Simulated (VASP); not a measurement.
# ScAs4 (I4/m) in VASP: a series of runs

The runs below take ScAs4 through single point, relaxation of cell and atoms, with PBE.

Everything below comes from runs of VASP 6.6.1. Logs are shortened: lines on timing, memory, paths and dates and some standing lists are left out, and cuts for length are marked.

### 1 The cell of the first run

Symmetry: I4/m, No. 87, tetragonal system. Conventional cell: a = 7.399 Å, b = 7.399 Å, c = 3.661 Å, α = 90.00°, β = 90.00°, γ = 90.00°. Sc (site symmetry 4/m) has 12 As at 3.01 to 3.08 Å and 2 Sc at 3.66 Å within 4.0 Å. Within 3.3 Å of As (site symmetry m) lie 6 As at 2.52 to 3.16 Å and 3 Sc at 3.01 to 3.08 Å.

The cell was generated, and may not be a known phase.

### 2 Single point, PBE

Contents of INCAR:

```
  ALGO = Normal
  EDIFF = 1E-6
  ENCUT = 500
  GGA = PE
  GGA_COMPAT = F
  ISIF = 2
  ISMEAR = 0
  LASPH = T
  LCHARG = T
  LELF = T
  LREAL = F
  LVHAR = T
  LWAVE = F
  NBANDS = 24
  NELM = 120
  PREC = Accurate
  SIGMA = 0.1
```

Contents of KPOINTS:

```
k-points
0
Gamma
  6 6 6
```

Contents of POSCAR:

```
ScAs4
1.0
   -3.6992780674      3.6992780674      1.8303566342
    3.6992780674     -3.6992780674      1.8303566342
    3.6992780674      3.6992780674     -1.8303566342
Sc As
1 4
Direct
    0.0000000000      0.0000000000      0.0000000000
    0.6448091042      0.1985172517      0.8433263559
    0.3551908958      0.8014827483      0.1566736441
    0.1985172517      0.3551908958      0.5537081476
    0.8014827483      0.6448091042      0.4462918524
```

Potentials or basis: VASP PAW PBE potentials, release 64 (Sc_sv, As).

Started as:

```
> cat potpaw_PBE.64/Sc_sv/POTCAR potpaw_PBE.64/As/POTCAR > POTCAR
> mpirun -np 1 vasp_std > vasp.out
```

OUTCAR:

```text
EDIFF = 1E-6
   ENCUT = 500
   GGA = PE
   ISIF = 2
   ISMEAR = 0
   LASPH = T
   LREAL = F
   NELM = 120
   PREC = Accurate

 ion  position               nearest neighbor table
   1  0.000  0.000  0.000-   2 3.01   3 3.01   4 3.01   5 3.01   5 3.08   4 3.08   5 3.08   4 3.08
                             2 3.08   3 3.08   3 3.08   2 3.08
   2  0.645  0.199  0.843-   3 2.52   3 2.52   1 3.01   1 3.08   1 3.08
   3  0.355  0.801  0.157-   2 2.52   2 2.52   1 3.01   1 3.08   1 3.08
   4  0.199  0.355  0.554-   5 2.52   5 2.52   1 3.01   1 3.08   1 3.08
   5  0.801  0.645  0.446-   4 2.52   4 2.52   1 3.01   1 3.08   1 3.08

  LATTYP: Found a body centered tetragonal cell.
 ALAT       =     7.3985561348
 C/A-ratio  =     0.4947875236

  Lattice vectors:

 A1 = (  -3.6992780674,   3.6992780674,   1.8303566342)
 A2 = (   3.6992780674,  -3.6992780674,   1.8303566342)
 A3 = (   3.6992780674,   3.6992780674,  -1.8303566342)

Analysis of symmetry for initial positions (statically):
=====================================================================
 Subroutine PRICEL returns:
 Original cell was already a primitive cell.

 Routine SETGRP: Setting up the symmetry group for a
 body centered tetragonal supercell.

 Subroutine GETGRP returns: Found  8 space group operations
 (whereof  8 operations were pure point group operations)
 out of a pool of 16 trial point group operations.

The static configuration has the point symmetry C_4h.

Analysis of symmetry for dynamics (positions and initial velocities):
=====================================================================
 Subroutine PRICEL returns:
 Original cell was already a primitive cell.

 Routine SETGRP: Setting up the symmetry group for a
 body centered tetragonal supercell.

 Subroutine GETGRP returns: Found  8 space group operations
 (whereof  8 operations were pure point group operations)
 out of a pool of 16 trial point group operations.

The dynamic configuration has the point symmetry C_4h.

 Subroutine INISYM returns: Found  8 space group operations
 (whereof  8 operations are pure point group operations),
 and found     1 'primitive' translations

----------------------------------------------------------------------------------------

                                     Primitive cell

  volume of cell :     100.1912

  direct lattice vectors                    reciprocal lattice vectors
    -3.699278067  3.699278067  1.830356634     0.000000000  0.135161507  0.273170808
     3.699278067 -3.699278067  1.830356634     0.135161507  0.000000000  0.273170808
     3.699278067  3.699278067 -1.830356634     0.135161507  0.135161507  0.000000000

  length of vectors
     5.542519450  5.542519450  5.542519450     0.304780123  0.304780123  0.191147237

  position of ions in fractional coordinates (direct lattice)
     0.000000000  0.000000000  0.000000000
     0.644809104  0.198517252  0.843326356
     0.355190896  0.801482748  0.156673644
     0.198517252  0.355190896  0.553708148
     0.801482748  0.644809104  0.446291852

  ion indices of the primitive-cell ions
   primitive index   ion index
                 1           1
                 2           2
                 3           3
                 4           4
                 5           5

----------------------------------------------------------------------------------------

 KPOINTS: k-points

Automatic generation of k-mesh.
 Grid dimensions read from file:
 generate k-points for:    6    6    6

 Generating k-lattice:

  Cartesian coordinates                     Fractional coordinates (reciprocal lattice)
     0.000000000  0.022526918  0.045528468     0.166666667  0.000000000  0.000000000
     0.022526918  0.000000000  0.045528468     0.000000000  0.166666667  0.000000000
     0.022526918  0.022526918  0.000000000     0.000000000  0.000000000  0.166666667

  Length of vectors
     0.050796687  0.050796687  0.031857873

  Shift w.r.t. Gamma in fractional coordinates (k-lattice)
     0.000000000  0.000000000  0.000000000

 Subroutine IBZKPT returns following result:
 ===========================================

 Found     36 irreducible k-points:

 Following reciprocal coordinates:
            Coordinates               Weight
  0.000000  0.000000  0.000000      1.000000
  0.166667 -0.000000  0.000000      8.000000
  0.333333 -0.000000  0.000000      8.000000
  0.500000  0.000000  0.000000      4.000000
  0.166667  0.166667  0.000000      8.000000
  0.333333  0.166667  0.000000      8.000000
[... 16 lines left out ...]
 -0.333333  0.333333 -0.166667      4.000000
 -0.166667  0.333333  0.166667      8.000000
 [... further k-points ...]
   k-points           NKPTS =     36   k-points in BZ     NKDIM =     36   number of bands    NBANDS=     24
   number of dos      NEDOS =    301   number of ions     NIONS =      5
   total plane-waves  NPLWV =  64000
   dimension x,y,z NGX =    40 NGY =   40 NGZ =   40
   dimension x,y,z NGXF=    80 NGYF=   80 NGZF=   80
   ions per type =               1   4
   NGX,Y,Z   is equivalent  to a cutoff of  12.00, 12.00, 12.00 a.u.
   NGXF,Y,Z  is equivalent  to a cutoff of  24.00, 24.00, 24.00 a.u.
 SYSTEM =  unknown system
   PREC   = accura    normal or accurate (medium, high low for compatibility)
   ISTART =      0    job   : 0-new  1-cont  2-samecut
   ICHARG =      2    charge: 1-file 2-atom 10-const
   ISPIN  =      1    spin polarized calculation?
   LNONCOLLINEAR =      F non collinear calculations
   LSORBIT =      F    spin-orbit coupling
   LASPH  =      T    aspherical Exc in radial PAW
   ENCUT  =  500.0 eV  36.75 Ry    6.06 a.u.  10.11 10.11 10.11*2*pi/ulx,y,z
   NELM   =    120;   NELMIN=  2; NELMDL= -5     # of ELM steps
   EDIFF  = 0.1E-05   stopping-criterion for ELM
   LREAL  =      F    real-space projection
   EDIFFG = 0.1E-04   stopping-criterion for IOM
   NSW    =      0    number of steps for IOM
   IBRION =     -1    ionic relax: 0-MD 1-quasi-New 2-CG
   NFREE  =      0    steps in history (QN), initial steepest desc. (CG)
   ISIF   =      2    stress and relaxation
   ISYM   =      2    0-nonsym 1-usesym 2-fastsym
   POTIM  = 0.5000    time-step for ionic-motion
   TEBEG  =    0.0;   TEEND  =   0.0 temperature during run
   PSTRESS=    0.0 pullay stress
   NELECT =      31.0000    total number of electrons
   NUPDOWN=      -1.0000    fix difference up-down
   EMIN   =  10.00;   EMAX   =-10.00  energy-range for DOS
   EFERMI =   0.00;   METHOD = LEGACY
   ISMEAR =     0;   SIGMA  =   0.10  broadening in eV -4-tet -1-fermi 0-gaus
   EFERMI_NEDOS =   21; number of points for ismear=-14 and -15
   IALGO  =     38    algorithm
   IMIX   =      4    mixing-type and parameters
     AMIX     =   0.40;   BMIX     =  1.00
     AMIX_MAG =   1.60;   BMIX_MAG =  1.00
  volume/ion in A,a.u.               =      20.04       135.22
  Fermi-wavevector in a.u.,A,eV,Ry     =   1.107267  2.092430 16.681276  1.226039
  Thomas-Fermi vector in A             =   2.243778
   LORBIT       =      0    0 simple, 1 ext, 2 COOP (PROOUT), +10 PAW based schemes
   GGA     = PE    functional components
   LHFCALC =     F    Hartree Fock is set to
   AEXX    =    0.0000 exact exchange contribution
   IVDW    =     0    specifies the selected vdW correction
   LEPSILON=     F    determine dielectric tensor
   LRPA    =     F    only Hartree local field effects (RPA)
 non-spin polarized calculation
 Gauss-broadening in eV      SIGMA  =   0.10
  energy-cutoff  :      500.00
  volume of cell :      100.19
 maximum number of plane-waves:      2571
   NGX = 21   NGY = 21   NGZ = 21

 number of electron      31.0000001 magnetization

 Free energy of the ion-electron system (eV)
  ---------------------------------------------------
  ext. energy  EPLUGINS =         0.00000000
  ---------------------------------------------------
  free energy    TOTEN  =       -26.59361090 eV

  energy without entropy =      -26.58062873  energy(sigma->0) =      -26.58711981

 E-fermi :   5.5370     XC(G=0): -10.4736

 val. band max:        5.5230545519   @ k =  -0.1667   0.3333  -0.0000
 cond. band min:       5.5400274671   @ k =  -0.3333   0.3333  -0.1667
 fundamental gap:      0.0169729152
 Fermi energy:         5.5369791010

 k-point     1 :       0.0000    0.0000    0.0000
  band No.  band energies     occupation
      1     -44.3712      2.00000
      2     -23.0199      2.00000
      3     -23.0199      2.00000
      4     -22.9131      2.00000
      5      -8.5571      2.00000
      6      -6.3669      2.00000
[... 16 lines left out ...]
     23       8.2574      0.00000
     24       9.4332      0.00000

 k-point     2 :       0.1667   -0.0000    0.0000
  band No.  band energies     occupation
      1     -44.3701      2.00000
      2     -23.0181      2.00000
      3     -23.0181      2.00000
      4     -22.9303      2.00000
      5      -8.2061      2.00000
      6      -6.1968      2.00000
[... 16 lines left out ...]
     23       9.0876      0.00000
     24       9.4622      0.00000

 k-point     3 :       0.3333   -0.0000    0.0000
  band No.  band energies     occupation
      1     -44.3679      2.00000
      2     -23.0146      2.00000
      3     -23.0146      2.00000
      4     -22.9644      2.00000
      5      -7.1825      2.00000
      6      -5.6630      2.00000
[... 16 lines left out ...]
     23       9.5376      0.00000
     24       9.8088      0.00000
[... 514 lines left out ...]
 k-point    23 :      -0.3333    0.3333   -0.1667
  band No.  band energies     occupation
      1     -44.3712      2.00000
      2     -23.0223      2.00000
      3     -23.0206      2.00000
      4     -22.9133      2.00000
      5      -8.0142      2.00000
      6      -7.0372      2.00000
[... 16 lines left out ...]
     23       8.5204      0.00000
     24       9.2784      0.00000

 k-point    24 :      -0.1667    0.3333    0.1667
  band No.  band energies     occupation
      1     -44.3701      2.00000
      2     -23.0193      2.00000
      3     -23.0193      2.00000
      4     -22.9304      2.00000
      5      -7.7817      2.00000
      6      -6.6586      2.00000
[... 16 lines left out ...]
     23       9.3964      0.00000
     24       9.6287      0.00000

 [... further k-points ...]

------------------------ aborting loop because EDIFF is reached ----------------------------------------

  FORCE on cell =-STRESS in cart. coord.  units (eV):
  Direction    XX          YY          ZZ          XY          YZ          ZX
  --------------------------------------------------------------------------------------
  -------------------------------------------------------------------------------------
  Total        0.1875090      0.1875090      0.1819324     -0.0000004     -0.0000000      0.0000000
  in kB        2.9984926      2.9984926      2.9093171     -0.0000071     -0.0000000      0.0000000
  external PRESSURE =       2.9687675 kB  Pullay stress =       0.0000000 kB

 VOLUME and BASIS-vectors are now :
 -----------------------------------------------------------------------------
  energy-cutoff  :      500.00
  volume of cell :      100.19
      direct lattice vectors                 reciprocal lattice vectors
    -3.699278067  3.699278067  1.830356634     0.000000000  0.135161507  0.273170808
     3.699278067 -3.699278067  1.830356634     0.135161507  0.000000000  0.273170808
     3.699278067  3.699278067 -1.830356634     0.135161507  0.135161507  0.000000000

 POSITION                                       TOTAL-FORCE (eV/Angst)
 -----------------------------------------------------------------------------------
      0.00000      0.00000      0.00000         0.000000     -0.000000     -0.000000
      1.46874      4.77066      0.00000        -0.024759     -0.042958      0.000000
      2.23054     -1.07138      1.83036         0.024759      0.042958     -0.000000
      2.62790      1.46874     -0.00000         0.042958     -0.024759      0.000000
      1.07138      2.23054      1.83036        -0.042958      0.024759     -0.000000
 -----------------------------------------------------------------------------------
    total drift:                                0.000000     -0.000000     -0.000000

  FREE ENERGIE OF THE ION-ELECTRON SYSTEM (eV)
  ---------------------------------------------------
  free  energy   TOTEN  =       -26.5936109022 eV

  energy  without entropy=      -26.5806287268  energy(sigma->0) =      -26.58711981
```

Run time: 2.2 min. Hardware: 1 thread of Oxide Virtual Turin-like, shared host; peak memory 0.24 GiB.

Results:

* Free energy: -26.5936 eV
* Pressure: 0.3 GPa
* Largest force: 0.050 eV/Å
* Band gap on the k mesh: zero (an odd number of electrons rules out a gap without spin polarisation)

Forces in eV/Å, atoms in the order of the input:
```
Sc   0.000  0.000  0.000
As  -0.025 -0.043  0.000
As   0.025  0.043  0.000
As   0.043 -0.025  0.000
As  -0.043  0.025  0.000
```

Caveat: an odd number of electrons without spin polarisation forces a metal; a magnetic or distorted state may lie lower.

### 3 Single point, PBE

This run uses another cell than the first one, of 20.49 Å³/atom.

Contents of INCAR:

```
PREC = Accurate ; ENCUT = 500
EDIFF = 1E-6 ; ISMEAR = 0
SIGMA = 0.1 ; LREAL = False
LASPH = True ; NELM = 120
ALGO = Normal ; ISIF = 2
LWAVE = False ; LCHARG = False
GGA = PE ; NBANDS = 24
GGA_COMPAT = False
```

Contents of KPOINTS:

```
Automatic mesh
0
Gamma
  6 6 6
```

Contents of POSCAR:

```
ScAs4
1.0
   -3.4552544200      3.4552544200      2.1452412600
    3.4552544200     -3.4552544200      2.1452412600
    3.4552544200      3.4552544200     -2.1452412600
Sc As
1 4
Direct
    0.0000000000      0.0000000000      0.0000000000
    0.6034164200      0.2047435300      0.8081599500
    0.3965835800      0.7952564700      0.1918400500
    0.2047435300      0.3965835800      0.6013271100
    0.7952564700      0.6034164200      0.3986728900
```

Potentials or basis: VASP PAW PBE potentials, release 64 (Sc_sv, As).

Started as:

```
> cat potpaw_PBE.64/Sc_sv/POTCAR potpaw_PBE.64/As/POTCAR > POTCAR
> mpirun -np 1 vasp_std > vasp.out
```

Wall time 1.8 min (1 thread of Oxide Virtual Turin-like, shared host); peak memory 0.24 GiB.

Results (log left out):

```yaml
Free_energy: -25.3803 eV
Pressure: -4.7 GPa
Largest_force: 0.727 eV/Å
Band_gap_on_the_k_mesh: zero (an odd number of electrons rules out a gap without spin polarisation)
```

Forces on the atoms (eV/Å):
```
Sc   0.000  0.000  0.000
As  -0.123  0.716  0.000
As   0.123 -0.716  0.000
As  -0.716 -0.123  0.000
As   0.716  0.123  0.000
```

Stress tensor (GPa, compression positive):
```
-3.30  0.00  0.00
 0.00 -3.30  0.00
 0.00  0.00 -7.50
```

Levels at points of the mesh, in eV from the Fermi level:
```csv
k point,band 12,band 13,band 14,band 15,band 16,band 17,band 18,band 19,band 20,band 21
"(0.00, 0.00, 0.00)",-2.81,-2.69,-2.69,-1.82,-1.27,-0.92,1.31,1.88,1.88,2.47
"(0.50, 0.00, 0.00)",-3.17,-2.46,-1.44,-0.42,-0.14,0.31,1.43,2.19,2.23,2.57
"(0.50, 0.50, 0.00)",-2.54,-1.90,-1.61,-0.41,0.11,0.51,0.91,1.04,1.36,2.08
"(0.50, 0.50, 0.50)",-0.90,-0.90,-0.52,-0.52,0.09,0.15,0.46,0.83,0.83,1.59
```

Caveat: the cell stands under tension; an odd number of electrons without spin polarisation forces a metal; a magnetic or distorted state may lie lower.

### 4 Relaxation of cell and atoms, PBE

This run uses another cell than the first one, of 20.49 Å³/atom.

Contents of INCAR:

```
PREC = Accurate ; ENCUT = 500
EDIFF = 1E-7 ; ISMEAR = 0
SIGMA = 0.1 ; LREAL = False
LASPH = True ; NELM = 120
ALGO = Normal ; ISIF = 3
LWAVE = False ; LCHARG = False
GGA = PE ; IBRION = 2
NSW = 90 ; EDIFFG = -0.04
GGA_COMPAT = False ; NELMIN = 4
```

KPOINTS is that of step 3.

POSCAR is that of step 3.

Started as:

```
> cat potpaw_PBE.64/Sc_sv/POTCAR potpaw_PBE.64/As/POTCAR > POTCAR
> mpirun -np 1 vasp_std > vasp.out
```

It took 18 min on 1 thread of Oxide Virtual Turin-like, shared host; peak memory 0.26 GiB.

Results (log left out):

```yaml
Free_energy: -26.5928 eV
Relaxed_volume: 20.16 Å³/atom
Relaxed_cell: a = 5.554 Å, b = 5.554 Å, c = 5.554 Å, α = 96.26°, β = 96.26°, γ = 141.45°
Space_group_after_relaxing_to_0.1_Å: I4/m (No. 87)
Energy_gained_by_relaxing: 242.5 meV/atom
Ionic_steps: 18
Pressure_after_relaxing: -0.1 GPa
Largest_force_after_relaxing: 0.028 eV/Å
Band_gap_on_the_k_mesh: zero (an odd number of electrons rules out a gap without spin polarisation)
```

Forces in eV/Å, atoms in the order of the input:
```
Sc   0.000  0.000  0.000
As  -0.001 -0.028  0.000
As   0.001  0.028  0.000
As   0.028 -0.001  0.000
As  -0.028  0.001  0.000
```

The path:
```
step  energy change (eV)  largest force (eV/Å)  pressure (GPa)  volume (Å³)
   1              0.0000                0.7267           -4.69       102.45
   2             -0.2580                0.8210            1.73        93.78
   3             -0.2668                0.8270            3.42        92.06
   4             -0.5005                0.7595            4.38        91.31
   5             -0.8672                0.0961           10.44        88.49
   6             -1.0200                0.1954            7.69        91.40
   7             -1.0972                0.3049            4.88        95.27
   8             -1.0984                0.3209            4.49        95.93
   9             -1.1622                0.1854            2.51        97.47
  10             -1.1920                0.3314           -0.99       100.71
  11             -1.1965                0.2684           -0.18        99.88
  12             -1.1966                0.2625           -0.10        99.81
  13             -1.2016                0.2127           -0.03        99.86
  14             -1.2094                0.0715            0.18       100.01
  15             -1.2096                0.0505            0.23       100.04
  16             -1.2108                0.0423            0.05       100.33
  17             -1.2118                0.0251           -0.35       101.00
  18             -1.2125                0.0280           -0.10       100.79
```

Final structure:
```cif
data_structure
_symmetry_space_group_name_H-M 'P 1'
_symmetry_Int_Tables_number 1
_cell_length_a 5.5540
_cell_length_b 5.5540
_cell_length_c 5.5540
_cell_angle_alpha 96.256
_cell_angle_beta 96.256
_cell_angle_gamma 141.448
_cell_volume 100.79
loop_
_atom_site_label
_atom_site_type_symbol
_atom_site_fract_x
_atom_site_fract_y
_atom_site_fract_z
_atom_site_occupancy
Sc1 Sc 0.00000 0.00000 0.00000 1
As1 As 0.64526 0.19812 0.84338 1
As2 As 0.35474 0.80188 0.15662 1
As3 As 0.19812 0.35474 0.55287 1
As4 As 0.80188 0.64526 0.44714 1
```

Levels at points of the mesh, in eV from the Fermi level:
| k point | band 12 | band 13 | band 14 | band 15 | band 16 | band 17 | band 18 | band 19 |
| --- | --- | --- | --- | --- | --- | --- | --- | --- |
| (0.00, 0.00, 0.00) | -2.40 | -2.24 | -2.24 | -1.39 | 0.54 | 1.16 | 1.89 | 1.89 |
| (0.50, 0.00, 0.00) | -2.81 | -2.70 | -2.01 | -0.94 | -0.35 | 0.85 | 2.02 | 2.21 |
| (0.50, 0.50, 0.00) | -1.98 | -1.47 | -1.20 | -0.31 | 1.36 | 1.39 | 1.57 | 2.18 |
| (0.50, 0.50, 0.50) | -1.22 | -1.22 | -0.90 | 0.24 | 0.34 | 1.17 | 1.17 | 1.38 |

Caveat: an odd number of electrons without spin polarisation forces a metal; a magnetic or distorted state may lie lower.

### 5 The runs side by side

```tsv
task	cell	gap on the mesh (eV)	pressure (GPa)	largest force (eV/Å)
single point	a = 5.543 Å, angles 96.3, 96.3, 141.4°, 5 atoms, atomic positions A	none	0.3	0.05
single point	a = 5.337 Å, angles 99.3, 99.3, 132.6°, 5 atoms, atomic positions B	none	-4.7	0.73
relaxation of cell and atoms	relaxed from a = 5.337 Å, angles 99.3, 99.3, 132.6°, 5 atoms, atomic positions B	none	-0.1	0.03
```

Alike in all rows: level PBE; potentials or basis VASP PAW PBE potentials, release 64 (Sc_sv, As); no spin polarisation; k mesh 6 × 6 × 6; cutoff (eV) 500; smearing gaussian 0.1 eV.

Caveats: an odd number of electrons without spin polarisation forces a metal; a magnetic or distorted state may lie lower; the cell stands under tension (at least some runs).

Absolute energies hang on the potentials; compare differences alone.

The gap in the log of VASP goes by the Fermi energy; the results here count the filled bands.